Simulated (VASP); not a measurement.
A run of VASP 6.6.1:

POSCAR

```
GaF
1.0
    3.1659200000      0.0000000000      0.0000000000
    0.0000000000      3.1659200000      0.0000000000
    0.0000000000      0.0000000000      3.1659200000
Ga F
1 1
Direct
    0.0000000000      0.0000000000      0.0000000000
    0.5000000000      0.5000000000      0.5000000000
```

File INCAR.step1:

```
SYSTEM = GaF
  PREC = Accurate
  ENCUT = 520
  EDIFF = 1E-5
  ISMEAR = -1
  SIGMA = 0.05
  LREAL = .False.
  LASPH = .True.
  NELM = 100
  ALGO = Normal
  ISIF = 2
  LWAVE = .True.
  NBANDS = 17
  GGA = PE
```

INCAR.step2

```
SYSTEM = GaF
  PREC = Accurate
  ENCUT = 520
  EDIFF = 1E-6
  ISMEAR = -1
  SIGMA = 0.05
  LREAL = .False.
  LASPH = .True.
  NELM = 100
  ALGO = Normal
  ISIF = 2
  LWAVE = .False.
  LCHARG = .True.
  METAGGA = R2SCAN
  LHFCALC = .True.
  AEXX = 0.5
  LMIXTAU = .True.
  PRECFOCK = Normal
  LELF = .True.
  LVHAR = .True.
  NBANDS = 17
  ISTART = 1
```

Contents of KPOINTS:

```
Automatic mesh
0
Gamma
  4 4 4
  0 0 0
```

Potentials or basis: VASP PAW PBE potentials, release 64 (Ga_d, F).

Run with:

```bash
$ cat potpaw_PBE.64/Ga_d/POTCAR potpaw_PBE.64/F/POTCAR > POTCAR
$ cp INCAR.step1 INCAR
$ mpirun -np 1 vasp_std > vasp.out
$ cp INCAR.step2 INCAR
$ mpirun -np 1 vasp_std > vasp.out
```

Hardware: 1 thread of Intel(R) Xeon(R) Platinum 8488C (Sapphire Rapids) (shared host).

Q: Estimate the wall time of this run.

A: Run time: 3.6 min on 1 thread of Intel(R) Xeon(R) Platinum 8488C (Sapphire Rapids), on a shared host, peak memory 0.15 GiB. Counts: k points 10.
